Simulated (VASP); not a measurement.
# Ba4Ge3S9Cl2 (P6_3) in VASP: notebook

Runs on Ba4Ge3S9Cl2. Level: PBE. Tasks: electric field gradients.

All numbers are computed with VASP 6.6.1; they aren't measurements. Logs are shortened: lines on timing, memory, paths and dates and some standing lists are left out, and cuts for length are marked.

### 1 The cell of the first run

It takes space group P6_3 (No. 173, hexagonal). The conventional cell has a = 9.820 Å, b = 9.820 Å, c = 12.054 Å, α = 90.00°, β = 90.00°, γ = 120.00°. Within 4.2 Å of Ba (site symmetry 1) lie 2 Cl at 2.96 to 3.08 Å and 7 S at 3.19 to 3.92 Å and 4 Ge at 4.02 to 4.14 Å. Ba (site symmetry 3) has 1 Cl at 3.13 Å and 9 S at 3.16 to 4.08 Å within 4.1 Å. Ge (site symmetry 1) has 4 S at 2.18 to 2.29 Å within 2.9 Å. S (site symmetry 1) has 1 Ge at 2.19 Å within 2.9 Å. Within 2.9 Å of S (site symmetry 1) lie 1 Ge at 2.18 Å. Within 3.0 Å of S (site symmetry 1) lie 2 Ge at 2.29 Å. Cl (site symmetry 3) has 4 Ba at 3.08 to 3.13 Å and 6 S at 3.82 to 3.91 Å and 3 Ge at 4.17 Å within 4.2 Å. Cl (site symmetry 3) has 3 Ba at 2.96 Å and 6 S at 3.85 to 3.92 Å within 4.0 Å.

### 2 Electric field gradients, PBE

Contents of INCAR:

```
SYSTEM = Ba4Ge3S9Cl2
  PREC = Accurate
  ENCUT = 520
  EDIFF = 1E-8
  ISMEAR = 0
  SIGMA = 0.01
  LREAL = Auto
  LASPH = .TRUE.
  NELM = 60
  ALGO = Normal
  ISIF = 2
  LWAVE = .FALSE.
  LCHARG = .FALSE.
  GGA = PE
  LEFG = .TRUE.
  NBANDS = 174
  LUSENCCL = .FALSE.
```

Contents of KPOINTS:

```
Automatic mesh
0
G
  3 3 2
  0 0 0
```

Contents of POSCAR:

```
Ba4Ge3S9Cl2
1.0
    9.8200000000      0.0000000000      0.0000000000
   -4.9100000000      8.5043694652      0.0000000000
    0.0000000000      0.0000000000     12.0544000000
Ba Ge S Cl
8 6 18 4
Direct
    0.6708672736      0.9238075829      0.0250291460
    0.7470596907      0.6708672736      0.5250291460
    0.0761924171      0.7470596907      0.0250291460
    0.3291327264      0.0761924171      0.5250291460
    0.2529403093      0.3291327264      0.0250291460
    0.9238075829      0.2529403093      0.5250291460
    0.6666666667      0.3333333333      0.2078762816
    0.3333333333      0.6666666667      0.7078762816
    0.8864047132      0.3323166986      0.8574454540
    0.5540880147      0.8864047132      0.3574454540
    0.6676833014      0.5540880147      0.8574454540
    0.1135952868      0.6676833014      0.3574454540
    0.4459119853      0.1135952868      0.8574454540
    0.3323166986      0.4459119853      0.3574454540
    0.9173420862      0.3399802751      0.0374535076
    0.5773618111      0.9173420862      0.5374535076
    0.6600197249      0.5773618111      0.0374535076
    0.0826579138      0.6600197249      0.5374535076
    0.4226381889      0.0826579138      0.0374535076
    0.3399802751      0.4226381889      0.5374535076
    0.7533871465      0.0721967979      0.2681704159
    0.6811903486      0.7533871465      0.7681704159
    0.9278032021      0.6811903486      0.2681704159
    0.2466128535      0.9278032021      0.7681704159
    0.3188096514      0.2466128535      0.2681704159
    0.0721967979      0.3188096514      0.7681704159
    0.6653650992      0.1139071518      0.7938197321
    0.5514579474      0.6653650992      0.2938197321
    0.8860928482      0.5514579474      0.7938197321
    0.3346349008      0.8860928482      0.2938197321
    0.4485420526      0.3346349008      0.7938197321
    0.1139071518      0.4485420526      0.2938197321
    0.3333333333      0.6666666667      0.9677706714
    0.6666666667      0.3333333333      0.4677706714
    0.0000000000      0.0000000000     -0.0081317199
    0.0000000000      0.0000000000      0.4918682801
```

Potentials or basis: VASP PAW PBE potentials, release 64 (Ba_sv, Ge_d, S, Cl).

Run with:

```sh
$ cat potpaw_PBE.64/Ba_sv/POTCAR potpaw_PBE.64/Ge_d/POTCAR potpaw_PBE.64/S/POTCAR potpaw_PBE.64/Cl/POTCAR > POTCAR
$ mpirun -np 1 vasp_std > vasp.out
```

OUTCAR:

```text
SYSTEM = Ba4Ge3S9Cl2
   PREC = Accurate
   ENCUT = 520
   EDIFF = 1E-8
   ISMEAR = 0
   LREAL = Auto
   LASPH = .TRUE.
   NELM = 60
   ISIF = 2
   GGA = PE

 ion  position               nearest neighbor table
   1  0.671  0.924  0.025-  35 2.96  33 3.08  21 3.19  17 3.35  27 3.37  19 3.49  22 3.55  15 3.56
                             7 4.60
   2  0.747  0.671  0.525-  36 2.96  34 3.08  22 3.19  18 3.35  28 3.37  20 3.49  23 3.55  16 3.56
                             8 4.60
   3  0.076  0.747  0.025-  35 2.96  33 3.08  23 3.19  19 3.35  29 3.37  15 3.49  24 3.55  17 3.56
                             7 4.60
   4  0.329  0.076  0.525-  36 2.96  34 3.08  24 3.19  20 3.35  30 3.37  16 3.49  25 3.55  18 3.56
                             8 4.60
   5  0.253  0.329  0.025-  35 2.96  33 3.08  25 3.19  15 3.35  31 3.37  17 3.49  26 3.55  19 3.56
                             7 4.60
   6  0.924  0.253  0.525-  36 2.96  34 3.08  26 3.19  16 3.35  32 3.37  18 3.49  21 3.55  20 3.56
                             8 4.60
   7  0.667  0.333  0.208-  34 3.13  21 3.16  23 3.16  25 3.16  15 3.18  19 3.18  17 3.18   1 4.60
                             3 4.60   5 4.60
   8  0.333  0.667  0.708-  33 3.13  24 3.16  26 3.16  22 3.16  18 3.18  16 3.18  20 3.18   4 4.60
                             6 4.60   2 4.60
   9  0.886  0.332  0.857-  26 2.18  15 2.19  29 2.29  27 2.29
[... 13 lines left out ...]
  23  0.928  0.681  0.268-  12 2.18   7 3.16   3 3.19   2 3.55
  24  0.247  0.928  0.768-  13 2.18   8 3.16   4 3.19   3 3.55
  25  0.319  0.247  0.268-  14 2.18   7 3.16   5 3.19   4 3.55
  26  0.072  0.319  0.768-   9 2.18   8 3.16   6 3.19   5 3.55
  27  0.665  0.114  0.794-  13 2.29   9 2.29   1 3.37
  28  0.551  0.665  0.294-  14 2.29  10 2.29   2 3.37
  29  0.886  0.551  0.794-   9 2.29  11 2.29   3 3.37
  30  0.335  0.886  0.294-  10 2.29  12 2.29   4 3.37
  31  0.449  0.335  0.794-  11 2.29  13 2.29   5 3.37
  32  0.114  0.449  0.294-  12 2.29  14 2.29   6 3.37
  33  0.333  0.667  0.968-   3 3.08   1 3.08   5 3.08   8 3.13
  34  0.667  0.333  0.468-   6 3.08   4 3.08   2 3.08   7 3.13
  35  0.000  0.000  0.992-   1 2.96   3 2.96   5 2.96
  36  0.000  0.000  0.492-   4 2.96   6 2.96   2 2.96

  LATTYP: Found a hexagonal cell.
 ALAT       =     9.8200000000
 C/A-ratio  =     1.2275356415

  Lattice vectors:

 A1 = (   9.8200000000,   0.0000000000,   0.0000000000)
 A2 = (  -4.9100000000,   8.5043694652,   0.0000000000)
 A3 = (   0.0000000000,   0.0000000000,  12.0544000000)

Analysis of symmetry for initial positions (statically):
=====================================================================
 Subroutine PRICEL returns:
 Original cell was already a primitive cell.

 Routine SETGRP: Setting up the symmetry group for a
 hexagonal supercell.

 Subroutine GETGRP returns: Found  6 space group operations
 (whereof  3 operations were pure point group operations)
 out of a pool of 24 trial point group operations.

The static configuration has the point symmetry C_3 .
 The point group associated with its full space group is C_6 .

Analysis of symmetry for dynamics (positions and initial velocities):
=====================================================================
 Subroutine PRICEL returns:
 Original cell was already a primitive cell.

 Routine SETGRP: Setting up the symmetry group for a
 hexagonal supercell.

 Subroutine GETGRP returns: Found  6 space group operations
 (whereof  3 operations were pure point group operations)
 out of a pool of 24 trial point group operations.

The dynamic configuration has the point symmetry C_3 .
 The point group associated with its full space group is C_6 .

 Subroutine INISYM returns: Found  6 space group operations
 (whereof  3 operations are pure point group operations),
 and found     1 'primitive' translations

----------------------------------------------------------------------------------------

                                     Primitive cell

  volume of cell :    1006.6980

  direct lattice vectors                    reciprocal lattice vectors
     9.820000000  0.000000000  0.000000000     0.101832994  0.058793306 -0.000000000
[... 145 lines left out ...]
   PSTRESS=    0.0 pullay stress
   NELECT =     300.0000    total number of electrons
   NUPDOWN=      -1.0000    fix difference up-down
   EMIN   =  10.00;   EMAX   =-10.00  energy-range for DOS
   EFERMI =   0.00;   METHOD = LEGACY
   ISMEAR =     0;   SIGMA  =   0.01  broadening in eV -4-tet -1-fermi 0-gaus
   EFERMI_NEDOS =   21; number of points for ismear=-14 and -15
   IALGO  =     38    algorithm
   IMIX   =      4    mixing-type and parameters
     AMIX     =   0.40;   BMIX     =  1.00
     AMIX_MAG =   1.60;   BMIX_MAG =  1.00
  volume/ion in A,a.u.               =      27.96       188.71
  Fermi-wavevector in a.u.,A,eV,Ry     =   1.093492  2.066400 16.268816  1.195724
  Thomas-Fermi vector in A             =   2.229778
   LORBIT       =      0    0 simple, 1 ext, 2 COOP (PROOUT), +10 PAW based schemes
   GGA     = PE    functional components
   LHFCALC =     F    Hartree Fock is set to
   AEXX    =    0.0000 exact exchange contribution
   IVDW    =     0    specifies the selected vdW correction
   LEPSILON=     F    determine dielectric tensor
   LRPA    =     F    only Hartree local field effects (RPA)
 non-spin polarized calculation
 Gauss-broadening in eV      SIGMA  =   0.01
  energy-cutoff  :      520.00
  volume of cell :     1006.70
 maximum number of plane-waves:     27138
 NGX is ok and might be reduce to    80

 number of electron     300.0000033 magnetization

 Free energy of the ion-electron system (eV)
  ---------------------------------------------------
  ext. energy  EPLUGINS =         0.00000000
  ---------------------------------------------------
  free energy    TOTEN  =      -173.40600492 eV

  energy without entropy =     -173.40600492  energy(sigma->0) =     -173.40600492

 E-fermi :   1.7923     XC(G=0):  -8.6617

 val. band max:        1.6478654646   @ k =   0.3333   0.3333   0.0000
 cond. band min:       4.1797121768   @ k =   0.0000   0.0000   0.0000
 fundamental gap:      2.5318467122
 Fermi energy:         1.7923454214

 k-point     1 :       0.0000    0.0000    0.0000
  band No.  band energies     occupation
      1     -24.5412      2.00000
      2     -24.5407      2.00000
      3     -24.5335      2.00000
      4     -24.5335      2.00000
      5     -24.5333      2.00000
      6     -24.5333      2.00000
[... 979 lines left out ...]
    161       6.0532      0.00000
    162       6.0532      0.00000
 [bands above 162 left out]

------------------------ aborting loop because EDIFF is reached ----------------------------------------

  FORCE on cell =-STRESS in cart. coord.  units (eV):
  Direction    XX          YY          ZZ          XY          YZ          ZX
  --------------------------------------------------------------------------------------
  -------------------------------------------------------------------------------------
  Total        9.3266122      9.3266122      8.6655646     -0.0000002     -0.0000000      0.0000000
  in kB       14.8434651     14.8434651     13.7913964     -0.0000003     -0.0000000      0.0000000
  external PRESSURE =      14.4927755 kB  Pullay stress =       0.0000000 kB

 VOLUME and BASIS-vectors are now :
 -----------------------------------------------------------------------------
  energy-cutoff  :      520.00
  volume of cell :     1006.70
      direct lattice vectors                 reciprocal lattice vectors
     9.820000000  0.000000000  0.000000000     0.101832994  0.058793306 -0.000000000
    -4.910000000  8.504369465  0.000000000     0.000000000  0.117586613  0.000000000
     0.000000000  0.000000000 12.054400000     0.000000000 -0.000000000  0.082957260

 POSITION                                       TOTAL-FORCE (eV/Angst)
 -----------------------------------------------------------------------------------
      2.05202      7.85640      0.30171        -0.035053      0.002037      0.010383
      4.04217      5.70530      6.32891        -0.019290     -0.029338      0.010383
     -2.91985      6.35327      0.30171         0.015762     -0.031375      0.010383
      2.85798      0.64797      6.32891         0.035053     -0.002037      0.010383
      0.86783      2.79907      0.30171         0.019290      0.029338      0.010383
      7.82985      2.15110      6.32891        -0.015762      0.031375      0.010383
[... 28 lines left out ...]
      0.00000      0.00000     11.95638        -0.000000     -0.000000     -0.032594
      0.00000      0.00000      5.92918        -0.000000     -0.000000     -0.032594
 -----------------------------------------------------------------------------------
    total drift:                                0.000001      0.000002      0.012509

  FREE ENERGIE OF THE ION-ELECTRON SYSTEM (eV)
  ---------------------------------------------------
  free  energy   TOTEN  =      -173.4060049177 eV

  energy  without entropy=     -173.4060049177  energy(sigma->0) =     -173.40600492

 Electric field gradients (V/A^2)
---------------------------------------------------------------------
 ion       V_xx      V_yy      V_zz      V_xy      V_xz      V_yz
---------------------------------------------------------------------
   1     -43.455    12.701    30.754   -24.129    -6.790   -47.681
   2      19.558   -50.312    30.754   -12.252    37.898   -29.721
   3     -22.235    -8.520    30.754    36.380    44.688    17.961
   4     -43.455    12.701    30.754   -24.129     6.790    47.681
   5      19.558   -50.312    30.754   -12.252   -37.898    29.721
   6     -22.235    -8.520    30.754    36.380   -44.688   -17.961
[... 28 lines left out ...]
  35      12.292    12.292   -24.584    -0.001    -0.000    -0.000
  36      12.292    12.292   -24.584    -0.001     0.000     0.000
---------------------------------------------------------------------

 Electric field gradients after diagonalization (V/A^2)
 (convention: |V_zz| > |V_xx| > |V_yy|)
----------------------------------------------------------------------
 ion       V_xx      V_yy      V_zz     asymmetry (V_yy - V_xx)/ V_zz
----------------------------------------------------------------------
   1     -60.042   -11.160    71.201       0.687
   2     -60.042   -11.160    71.201       0.687
   3     -60.041   -11.160    71.201       0.687
   4     -60.042   -11.160    71.201       0.687
   5     -60.042   -11.160    71.201       0.687
   6     -60.041   -11.160    71.201       0.687
[... 28 lines left out ...]
  35      12.293    12.291   -24.584       0.000
  36      12.293    12.291   -24.584       0.000
----------------------------------------------------------------------

           NMR quadrupolar parameters

 Cq : quadrupolar parameter    Cq=e*Q*V_zz/h
 eta: asymmetry parameters     (V_yy - V_xx)/ V_zz
 Q  : nuclear electric quadrupole moment in mb (millibarn)
----------------------------------------------------------------------
 ion       Cq(MHz)       eta       Q (mb)
----------------------------------------------------------------------
   1       0.172       0.687       1.000
   2       0.172       0.687       1.000
   3       0.172       0.687       1.000
   4       0.172       0.687       1.000
   5       0.172       0.687       1.000
   6       0.172       0.687       1.000
[... 28 lines left out ...]
  35      -0.059       0.000       1.000
  36      -0.059       0.000       1.000
----------------------------------------------------------------------
```

Run time: 4.2 min. Hardware: 1 × NVIDIA H100 80GB with 1 thread of Intel Xeon Platinum 8481C at 2.70GHz (Sapphire Rapids), shared host; peak memory 2.1 GiB.

Results:

```yaml
Free_energy: -173.4060 eV
Pressure: 1.4 GPa
Largest_force: 0.070 eV/Å
Band_gap_on_the_k_mesh: 2.53 eV (least direct gap 2.56 eV)
Largest_electric_field_gradient_by_atom: Ba +71.2, -11.9 (each value once); Ge -70.4; S +153.1, +158.1, -136.0 (each value once); Cl +2.5, -24.6 (each value once) V/Å²
```

Forces on the atoms (eV/Å):
```
Ba  -0.035  0.002  0.010
Ba  -0.019 -0.029  0.010
Ba   0.016 -0.031  0.010
Ba   0.035 -0.002  0.010
Ba   0.019  0.029  0.010
Ba  -0.016  0.031  0.010
Ba   0.000  0.000  0.018
Ba   0.000  0.000  0.018
Ge   0.027 -0.001  0.010
Ge   0.015  0.023  0.010
Ge  -0.013  0.024  0.010
Ge  -0.027  0.001  0.010
Ge  -0.015 -0.023  0.010
Ge   0.013 -0.024  0.010
S    0.003 -0.003 -0.065
S    0.004  0.001 -0.065
S    0.001  0.004 -0.065
S   -0.003  0.003 -0.065
S   -0.004 -0.001 -0.065
S   -0.001 -0.004 -0.065
S    0.001 -0.054  0.045
S    0.047 -0.026  0.045
S    0.046  0.028  0.045
S   -0.001  0.054  0.045
S   -0.047  0.026  0.045
S   -0.046 -0.028  0.045
S   -0.017  0.029  0.004
S   -0.034 -0.001  0.004
S   -0.016 -0.030  0.004
S    0.017 -0.029  0.004
S    0.034  0.001  0.004
S    0.016  0.030  0.004
Cl   0.000  0.000  0.003
Cl   0.000  0.000  0.003
Cl   0.000  0.000 -0.033
Cl   0.000  0.000 -0.033
```

Levels at points of the mesh, in eV from the valence-band top:
```tsv
k point	band 147	band 148	band 149	band 150	band 151	band 152	band 153	band 154
(0.00, 0.00, 0.00)	-0.16	-0.08	-0.08	-0.03	2.53	3.04	3.04	3.25
(0.00, 0.00, 0.50)	-0.16	-0.16	-0.08	-0.08	2.98	2.98	3.03	3.03
```

Electric field gradients, principal values (V/Å²):
```
 atom    least   middle  greatest (by size)
 1 Ba  -11.160  -60.042              71.201
 2 Ba  -11.160  -60.042              71.201
 3 Ba  -11.160  -60.041              71.201
 4 Ba  -11.160  -60.042              71.201
 5 Ba  -11.160  -60.042              71.201
 6 Ba  -11.160  -60.041              71.201
 7 Ba    5.951    5.951             -11.902
 8 Ba    5.951    5.951             -11.902
 9 Ge   10.478   59.966             -70.444
10 Ge   10.478   59.967             -70.445
11 Ge   10.478   59.967             -70.445
12 Ge   10.478   59.966             -70.444
13 Ge   10.478   59.967             -70.445
14 Ge   10.478   59.967             -70.445
 15 S  -67.957  -85.184             153.140
 16 S  -67.956  -85.184             153.140
 17 S  -67.957  -85.184             153.140
 18 S  -67.957  -85.184             153.140
 19 S  -67.956  -85.184             153.140
 20 S  -67.957  -85.184             153.140
 21 S  -73.387  -84.684             158.071
 22 S  -73.387  -84.685             158.071
 23 S  -73.387  -84.685             158.071
 24 S  -73.387  -84.684             158.071
 25 S  -73.387  -84.685             158.071
 26 S  -73.387  -84.685             158.071
 27 S   26.051  109.936            -135.987
 28 S   26.051  109.936            -135.987
 29 S   26.051  109.936            -135.987
 30 S   26.051  109.936            -135.987
 31 S   26.051  109.936            -135.987
 32 S   26.051  109.936            -135.987
33 Cl   -1.258   -1.258               2.516
34 Cl   -1.258   -1.258               2.516
35 Cl   12.291   12.293             -24.584
36 Cl   12.291   12.293             -24.584
```

Caveat: without QUAD_EFG the Cq values of the log hold for a quadrupole moment of 1 mb, not for the nuclei; spin-orbit coupling is left out, which moves the levels of the heavy elements.

(Part 1 of 2 ends here.)
